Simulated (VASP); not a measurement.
KCl2:

```
CELL_PARAMETERS angstrom
2.63140 1.51924 4.59269
-2.63140 1.51924 4.59269
0.00000 -3.03848 4.59269
ATOMIC_POSITIONS crystal
K 0.50000 0.50000 0.50000
Cl 0.79644 0.79644 0.79644
Cl 0.20356 0.20356 0.20356
```

The cell was generated, and may not be a known phase.

* Program: VASP 6.6.1
* Task: relaxation of cell and atoms
* Functional: PBE
* Potentials or basis: VASP PAW PBE potentials, release 64 (K_sv, Cl)
* Cutoff: 600 eV
* k mesh: 6 × 6 × 6
* Occupations: gaussian, width 0.1 eV
* Spin: no spin polarisation

At the start: pressure 0.9 GPa; volume 36.72 Å³/atom.

Q: How do energy, volume and symmetry change on relaxing?

A: Over 16 steps the energy falls by 79.0 meV/atom and the volume is 31.60 Å³/atom (-13.9 %); space group R-3m (No. 166, to 0.1 Å) before and after.

The path:
```
step  energy change (eV)  largest force (eV/Å)  pressure (GPa)  volume (Å³)
   1              0.0000                0.0176            0.92       110.16
   2             -0.0421                0.0204            0.20       113.54
   3             -0.0601                0.0442           -0.42       117.23
   4             -0.0608                0.0471           -0.54       117.98
   5             -0.0764                0.0460           -0.56       116.07
   6             -0.1268                0.0444           -0.60       110.28
   7             -0.2065                0.1139           -0.26        98.34
   8             -0.2053                0.1548           -0.06        96.26
   9             -0.2070                0.1267           -0.20        97.61
  10             -0.2135                0.1249            0.13        95.17
  11             -0.2144                0.1220            0.35        93.78
  12             -0.2184                0.1136            0.33        93.69
  13             -0.2281                0.0764            0.29        93.40
  14             -0.2344                0.0254            0.25        92.82
  15             -0.2348                0.0007            0.26        92.95
  16             -0.2371                0.0024           -0.14        94.80
```

Final structure:
```
CELL_PARAMETERS angstrom
2.78366 1.60714 3.53183
-2.78366 1.60714 3.53183
0.00000 -3.21429 3.53183
ATOMIC_POSITIONS crystal
K 0.50000 0.50000 0.50000
Cl 0.81553 0.81553 0.81553
Cl 0.18447 0.18447 0.18447
```

Caveat: an odd number of electrons without spin polarisation forces a metal; a magnetic or distorted state may lie lower.

The PBE cell relaxation behind this (3 atoms in its input) needed 7.5 min of wall time on one MPI rank of Intel Xeon 6975P-C (Granite Rapids). Launch command: `mpirun -np 1 vasp_std > vasp.out`. The host was shared with other jobs.
